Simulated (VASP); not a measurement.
Here is a VASP 6.6.1 calculation.

INCAR

```
SYSTEM = VSi
PREC = Accurate
ENCUT = 600
EDIFF = 1E-7
ISMEAR = -1
SIGMA = 0.1
LREAL = .False.
LASPH = .True.
NELM = 100
ALGO = Normal
ISIF = 3
LWAVE = .False.
LCHARG = .False.
GGA = CA
IBRION = 2
NSW = 60
EDIFFG = -0.005
PSTRESS = 390.0
```

File KPOINTS:

```
Automatic mesh
0
Gamma
  13 13 13
  0 0 0
```

The input POSCAR:

```
VSi
1.0
    0.0000000000      2.3568977897      2.3568977897
    2.3568977897      0.0000000000      2.3568977897
    2.3568977897      2.3568977897      0.0000000000
V Si
1 1
Direct
    0.0000000000      0.0000000000      0.0000000000
    0.2500000000      0.2500000000      0.2500000000
```

Potentials or basis: VASP PAW LDA potentials, release 64 (V_sv, Si).

Run with:

```sh
$ cat potpaw_LDA.64/V_sv/POTCAR potpaw_LDA.64/Si/POTCAR > POTCAR
$ mpirun -np 1 vasp_std > vasp.out
```

Problem. What does it give for the band gap on the k mesh?

Solution. Zero (an odd number of electrons rules out a gap without spin polarisation).

Problem. Estimate the space group after relaxing (to 0.1 Å).

Solution. F-43m (No. 216).

Problem. Estimate the relaxed volume.

Solution. 15.03 Å³/atom.

Problem. What does it give for the relaxed cell?

Solution. a = 3.490 Å, b = 3.490 Å, c = 3.490 Å, α = 60.00°, β = 60.00°, γ = 60.00°.

Final structure:
```xyz
2
Lattice="0.0000 2.4679 2.4679 2.4679 0.0000 2.4679 2.4679 2.4679 0.0000" Properties=species:S:1:pos:R:3 pbc="T T T"
V     0.0000    0.0000    0.0000
Si    1.2339    1.2339    1.2339
```

Caveat: the cell is relaxed towards a set pressure, so the run minimises the enthalpy, not the energy; an odd number of electrons without spin polarisation forces a metal; a magnetic or distorted state may lie lower.

The LDA cell relaxation behind this (2 atoms in its input) took 3.7 min on one MPI rank of Intel Xeon 8481C. The host was shared with other jobs, which can slow a run.
